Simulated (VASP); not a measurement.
Crystal: Fe.

```
Fe
1.0
    -1.38080    1.38080    1.38080
     1.38080   -1.38080    1.38080
     1.38080    1.38080   -1.38080
Fe
1
Cartesian
  0.0000 0.0000 0.0000
```

Base run:

| Item | Value |
| --- | --- |
| Program | VASP 6.6.1 |
| Functional | PBE |
| Potentials or basis | VASP PAW PBE potentials, release 64 (Fe) |
| Cutoff | 520 eV |
| k mesh | 16 × 16 × 16 |
| Occupations | methfessel-paxton, width 0.6 eV |
| Spin | no spin polarisation |

Its results: band gap on the k mesh zero (band 4 reaches 7.73 eV, above the bottom of band 5 at 5.70 eV); pressure -0.2 GPa.

Task: The run is repeated on the same cell with these changes: occupations from methfessel-paxton, width 0.6 eV to methfessel-paxton, width 0.1 eV. What comes out?

Result: Band gap on the k mesh zero (band 4 reaches 7.72 eV, above the bottom of band 5 at 5.69 eV); pressure -1.6 GPa.

Caveats: the run has no spin polarisation.

Of two timed runs behind this (PBE single point), the shorter needed 7.6 s of wall time and the longer 7.8 s, on one MPI rank of Intel Xeon Platinum 8488C (Sapphire Rapids). Launch command: `mpirun -np 1 vasp_std > vasp.out`. The hosts were shared with other jobs.
